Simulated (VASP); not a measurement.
# Ni (Fm-3m) in VASP: single point with r2SCAN

Aim: the single point of Ni with r2SCAN.

All numbers are computed with VASP 6.6.1; they aren't measurements. Logs are shortened: lines on timing, memory, paths and dates and some standing lists are left out, and cuts for length are marked.

## Step 1: The cell of the first run

Symmetry: Fm-3m, No. 225, cubic system. The conventional cell has a = 3.448 Å, b = 3.448 Å, c = 3.448 Å, α = 90.00°, β = 90.00°, γ = 90.00°. Ni (site symmetry m-3m) has 12 Ni at 2.44 Å within 3.2 Å.

## Step 2: Single point, r2SCAN, collinear spin, ferromagnetic start

Input file POSCAR:

```
Ni
1.0
    0.0000000000      1.7240715581      1.7240715581
    1.7240715581      0.0000000000      1.7240715581
    1.7240715581      1.7240715581      0.0000000000
Ni
1
Direct
    0.0000000000      0.0000000000      0.0000000000
```

Input file INCAR.step1:

```
SYSTEM = Ni
PREC = Accurate ; ENCUT = 660
ISMEAR = -1 ; SIGMA = 0.1
LREAL = .False. ; LASPH = .True.
NELM = 200 ; ISPIN = 2
MAGMOM = 1 ; LMAXMIX = 4
NBANDS = 15 ; GGA = PE
ALGO = Normal ; EDIFF = 1E-5
LWAVE = .True. ; LCHARG = .False.
GGA_COMPAT = .False.
```

Input file INCAR.step2:

```
SYSTEM = Ni
PREC = Accurate ; ENCUT = 660
EDIFF = 1E-6 ; ISMEAR = -1
SIGMA = 0.1 ; LREAL = .False.
LASPH = .True. ; NELM = 200
ALGO = Normal ; ISIF = 2
LWAVE = .False. ; LCHARG = .False.
ISPIN = 2 ; MAGMOM = 1
LORBIT = 11 ; LMAXMIX = 4
METAGGA = R2SCAN ; LMIXTAU = .True.
NBANDS = 15 ; ISTART = 1
GGA_COMPAT = .False.
```

Input file KPOINTS:

```
regular mesh
0
Gamma
  12 12 12
  0 0 0
```

Potentials or basis: VASP PAW PBE potentials, release 64 (Ni).

Started as:

```sh
cat potpaw_PBE.64/Ni/POTCAR > POTCAR
cp INCAR.step1 INCAR
mpirun -np 1 vasp_std > vasp.out
cp INCAR.step2 INCAR
mpirun -np 1 vasp_std > vasp.out
```

OUTCAR:

```text
SYSTEM = Ni
   PREC = Accurate
   ENCUT = 660
   EDIFF = 1E-6
   ISMEAR = -1
   LREAL = .False.
   LASPH = .True.
   NELM = 200
   ISIF = 2
   ISPIN = 2
   LORBIT = 11
   METAGGA = R2SCAN
   ISTART = 1

 ion  position               nearest neighbor table
   1  0.000  0.000  0.000-

  LATTYP: Found a face centered cubic cell.
 ALAT       =     3.4481431162

  Lattice vectors:

 A1 = (   0.0000000000,   1.7240715581,   1.7240715581)
 A2 = (   1.7240715581,   0.0000000000,   1.7240715581)
 A3 = (   1.7240715581,   1.7240715581,   0.0000000000)

Analysis of symmetry for initial positions (statically):
=====================================================================
 Subroutine PRICEL returns:
 Original cell was already a primitive cell.

 Routine SETGRP: Setting up the symmetry group for a
 face centered cubic supercell.

 Subroutine GETGRP returns: Found 48 space group operations
 (whereof 48 operations were pure point group operations)
 out of a pool of 48 trial point group operations.

The static configuration has the point symmetry O_h .

Analysis of symmetry for dynamics (positions and initial velocities):
=====================================================================
 Subroutine PRICEL returns:
 Original cell was already a primitive cell.

 Routine SETGRP: Setting up the symmetry group for a
 face centered cubic supercell.

 Subroutine GETGRP returns: Found 48 space group operations
 (whereof 48 operations were pure point group operations)
 out of a pool of 48 trial point group operations.

The dynamic configuration has the point symmetry O_h .

Analysis of structural, dynamic, and magnetic symmetry:
=====================================================================
 Subroutine PRICEL returns:
 Original cell was already a primitive cell.

 Routine SETGRP: Setting up the symmetry group for a
 face centered cubic supercell.

 Subroutine GETGRP returns: Found 48 space group operations
 (whereof 48 operations were pure point group operations)
 out of a pool of 48 trial point group operations.

The overall configuration has the point symmetry O_h .

 Subroutine INISYM returns: Found 48 space group operations
 (whereof 48 operations are pure point group operations),
 and found     1 'primitive' translations

----------------------------------------------------------------------------------------

                                     Primitive cell

  volume of cell :      10.2493

  direct lattice vectors                    reciprocal lattice vectors
     0.000000000  1.724071558  1.724071558    -0.290011164  0.290011164  0.290011164
     1.724071558  0.000000000  1.724071558     0.290011164 -0.290011164  0.290011164
     1.724071558  1.724071558  0.000000000     0.290011164  0.290011164 -0.290011164

  length of vectors
     2.438205380  2.438205380  2.438205380     0.502314071  0.502314071  0.502314071

  position of ions in fractional coordinates (direct lattice)
     0.000000000  0.000000000  0.000000000

  ion indices of the primitive-cell ions
   primitive index   ion index
                 1           1

----------------------------------------------------------------------------------------

 KPOINTS: regular mesh

Automatic generation of k-mesh.
 Grid dimensions read from file:
 generate k-points for:   12   12   12

 Generating k-lattice:

  Cartesian coordinates                     Fractional coordinates (reciprocal lattice)
    -0.024167597  0.024167597  0.024167597     0.083333333  0.000000000  0.000000000
     0.024167597 -0.024167597  0.024167597     0.000000000  0.083333333  0.000000000
     0.024167597  0.024167597 -0.024167597     0.000000000  0.000000000  0.083333333

  Length of vectors
     0.041859506  0.041859506  0.041859506

  Shift w.r.t. Gamma in fractional coordinates (k-lattice)
     0.000000000  0.000000000  0.000000000

 Subroutine IBZKPT returns following result:
 ===========================================

 Found     72 irreducible k-points:

 Following reciprocal coordinates:
            Coordinates               Weight
  0.000000  0.000000  0.000000      1.000000
  0.083333  0.000000  0.000000      8.000000
  0.166667  0.000000  0.000000      8.000000
  0.250000  0.000000  0.000000      8.000000
  0.333333  0.000000  0.000000      8.000000
  0.416667  0.000000  0.000000      8.000000
[... 16 lines left out ...]
  0.500000  0.166667  0.000000     24.000000
 -0.416667  0.166667  0.000000     24.000000
 [... further k-points ...]
   k-points           NKPTS =     72   k-points in BZ     NKDIM =     72   number of bands    NBANDS=     15
   number of dos      NEDOS =    301   number of ions     NIONS =      1
   total plane-waves  NPLWV =   8000
   dimension x,y,z NGX =    20 NGY =   20 NGZ =   20
   dimension x,y,z NGXF=    40 NGYF=   40 NGZF=   40
   ions per type =               1
   NGX,Y,Z   is equivalent  to a cutoff of  13.64, 13.64, 13.64 a.u.
   NGXF,Y,Z  is equivalent  to a cutoff of  27.27, 27.27, 27.27 a.u.
 SYSTEM =  Ni
   PREC   = accura    normal or accurate (medium, high low for compatibility)
   ISTART =      1    job   : 0-new  1-cont  2-samecut
   ICHARG =      0    charge: 1-file 2-atom 10-const
   ISPIN  =      2    spin polarized calculation?
   LNONCOLLINEAR =      F non collinear calculations
   LSORBIT =      F    spin-orbit coupling
   LASPH  =      T    aspherical Exc in radial PAW
   ENCUT  =  660.0 eV  48.51 Ry    6.96 a.u.   5.11  5.11  5.11*2*pi/ulx,y,z
   NELM   =    200;   NELMIN=  2; NELMDL=  0     # of ELM steps
   EDIFF  = 0.1E-05   stopping-criterion for ELM
   LREAL  =      F    real-space projection
   EDIFFG = 0.1E-04   stopping-criterion for IOM
   NSW    =      0    number of steps for IOM
   IBRION =     -1    ionic relax: 0-MD 1-quasi-New 2-CG
   NFREE  =      0    steps in history (QN), initial steepest desc. (CG)
   ISIF   =      2    stress and relaxation
   ISYM   =      2    0-nonsym 1-usesym 2-fastsym
   POTIM  = 0.5000    time-step for ionic-motion
   TEBEG  =    0.0;   TEEND  =   0.0 temperature during run
   PSTRESS=    0.0 pullay stress
   NELECT =      10.0000    total number of electrons
   NUPDOWN=      -1.0000    fix difference up-down
   EMIN   =  10.00;   EMAX   =-10.00  energy-range for DOS
   EFERMI =   0.00;   METHOD = LEGACY
   ISMEAR =    -1;   SIGMA  =   0.10  broadening in eV -4-tet -1-fermi 0-gaus
   EFERMI_NEDOS =   21; number of points for ismear=-14 and -15
   IALGO  =     38    algorithm
   IMIX   =      4    mixing-type and parameters
     AMIX     =   0.40;   BMIX     =  1.00
     AMIX_MAG =   1.60;   BMIX_MAG =  1.00
  volume/ion in A,a.u.               =      10.25        69.17
  Fermi-wavevector in a.u.,A,eV,Ry     =   1.623714  3.068375 35.871043  2.636447
  Thomas-Fermi vector in A             =   2.717119
   LORBIT       =     11    0 simple, 1 ext, 2 COOP (PROOUT), +10 PAW based schemes
   METAGGA = R2SCAN    functional components
   LHFCALC =     F    Hartree Fock is set to
   AEXX    =    0.0000 exact exchange contribution
   IVDW    =     0    specifies the selected vdW correction
   LEPSILON=     F    determine dielectric tensor
   LRPA    =     F    only Hartree local field effects (RPA)
 spin polarized calculation
  energy-cutoff  :      660.00
  volume of cell :       10.25
 maximum number of plane-waves:       411
   NGX = 11   NGY = 11   NGZ = 11

 number of electron       9.9999992 magnetization       0.7171670

 Free energy of the ion-electron system (eV)
  ---------------------------------------------------
  ext. energy  EPLUGINS =         0.00000000
  ---------------------------------------------------
  free energy    TOTEN  =       -11.96215836 eV

  energy without entropy =      -11.92445528  energy(sigma->0) =      -11.94330682

 E-fermi :  10.1585     XC(G=0): -14.7972

 val. band max:       10.1152702126   @ k =  -0.1667   0.1667   0.0000
 cond. band min:      10.2138463827   @ k =  -0.3333   0.2500   0.0833
 fundamental gap:      0.0985761702
 Fermi energy:        10.1585057722

 spin component 1

 k-point     1 :       0.0000    0.0000    0.0000
  band No.  band energies     occupation
      1       0.3462      1.00000
      2       7.1025      1.00000
      3       7.1025      1.00000
      4       7.1025      1.00000
      5       8.4783      1.00000
      6       8.4783      1.00000
      7      35.2492      0.00000
      8      39.8837      0.00000
      9      39.8837      0.00000
     10      39.8837      0.00000
     11      42.7267      0.00000
     12      42.7267      0.00000
     13      42.7267      0.00000
     14      46.0041      0.00000
     15      52.1611      0.00000
[... 397 lines left out ...]
 k-point    24 :      -0.4167    0.1667    0.0000
  band No.  band energies     occupation
      1       5.1604      1.00000
      2       6.7480      1.00000
      3       7.3922      1.00000
      4       7.5843      1.00000
      5       8.9940      0.99999
      6      12.3292      0.00000
      7      16.8109      0.00000
      8      28.1021      0.00000
      9      33.3932      0.00000
     10      34.5203      0.00000
     11      44.3191      0.00000
     12      44.7846      0.00000
     13      51.3491      0.00000
     14      53.4017      0.00000
     15      55.8571      0.00000

 [... further k-points ...]

 spin component 2

 k-point     1 :       0.0000    0.0000    0.0000
  band No.  band energies     occupation
      1       0.0921      1.00000
      2       8.4034      1.00000
      3       8.4034      1.00000
      4       8.4034      1.00000
      5       9.2509      0.99989
      6       9.2510      0.99989
      7      35.0016      0.00000
      8      39.9943      0.00000
      9      39.9943      0.00000
     10      39.9943      0.00000
     11      43.0224      0.00000
     12      43.0224      0.00000
     13      43.0224      0.00000
     14      46.0751      0.00000
     15      53.8380      0.00000
[... 397 lines left out ...]
 k-point    24 :      -0.4167    0.1667    0.0000
  band No.  band energies     occupation
      1       5.8748      1.00000
      2       7.3373      1.00000
      3       8.2707      1.00000
      4       8.4752      1.00000
      5      10.2644      0.25750
      6      12.7792      0.00000
      7      17.3761      0.00000
      8      28.2356      0.00000
      9      33.5900      0.00000
     10      34.6308      0.00000
     11      44.5641      0.00000
     12      44.9190      0.00000
     13      52.5707      0.00000
     14      54.7463      0.00000
     15      56.4975      0.00000

 [... further k-points ...]
[... 5 lines left out ...]
  --------------------------------------------------------------------------------------
  -------------------------------------------------------------------------------------
  Total        0.4315269      0.4315269      0.4315269      0.0000000     -0.0000000      0.0000000
  in kB       67.4563155     67.4563155     67.4563155      0.0000000     -0.0000000      0.0000000
  external PRESSURE =      67.4563155 kB  Pullay stress =       0.0000000 kB

 VOLUME and BASIS-vectors are now :
 -----------------------------------------------------------------------------
  energy-cutoff  :      660.00
  volume of cell :       10.25
      direct lattice vectors                 reciprocal lattice vectors
     0.000000000  1.724071558  1.724071558    -0.290011164  0.290011164  0.290011164
     1.724071558  0.000000000  1.724071558     0.290011164 -0.290011164  0.290011164
     1.724071558  1.724071558  0.000000000     0.290011164  0.290011164 -0.290011164

 POSITION                                       TOTAL-FORCE (eV/Angst)
 -----------------------------------------------------------------------------------
      0.00000      0.00000      0.00000         0.000000      0.000000      0.000000
 -----------------------------------------------------------------------------------
    total drift:                                0.000000      0.000000      0.000000

  FREE ENERGIE OF THE ION-ELECTRON SYSTEM (eV)
  ---------------------------------------------------
  free  energy   TOTEN  =       -11.9621583644 eV

  energy  without entropy=      -11.9244552828  energy(sigma->0) =      -11.94330682

 total charge

# of ion       s       p       d       tot
------------------------------------------
    1        0.541   0.573   8.345   9.459

 magnetization (x)

# of ion       s       p       d       tot
------------------------------------------
    1       -0.010  -0.045   0.787   0.733
```

Run time: 78 s. Hardware: 1 thread of Intel Xeon 8481C, shared host; peak memory 0.15 GiB.

What came out:

```
Free energy                                           : -11.9622 eV
Pressure                                              : 6.7 GPa
Net moment                                            : 0.72 μB per cell
Site moments                                          : Ni +0.73 μB
Valence electrons inside the program's atomic spheres : Ni 9.46
```

Levels at points of the mesh, in eV from the Fermi level:
Spin up:
```csv
k point,band 1,band 2,band 3,band 4,band 5,band 6,band 7,band 8,band 9,band 10
"(0.00, 0.00, 0.00)",-9.81,-3.06,-3.06,-3.06,-1.68,-1.68,25.09,29.73,29.73,29.73
"(0.50, 0.00, 0.00)",-5.59,-2.99,-2.99,-1.01,-1.01,-0.49,6.12,23.50,26.76,26.76
"(0.50, 0.50, 0.00)",-5.41,-5.00,-0.91,-0.91,-0.90,2.56,9.93,16.03,16.03,20.89
```
Spin down:
| k point | band 2 | band 3 | band 4 | band 5 | band 6 | band 7 |
| --- | --- | --- | --- | --- | --- | --- |
| (0.00, 0.00, 0.00) | -1.76 | -1.76 | -1.76 | -0.91 | -0.91 | 24.84 |
| (0.50, 0.00, 0.00) | -2.08 | -2.08 | -0.71 | 0.22 | 0.22 | 6.82 |
| (0.50, 0.50, 0.00) | -3.99 | -0.09 | 0.60 | 0.60 | 2.31 | 10.28 |

Caveat: the cell stands under pressure; the PAW data sets were made with another functional, which shifts forces and pressure a little.
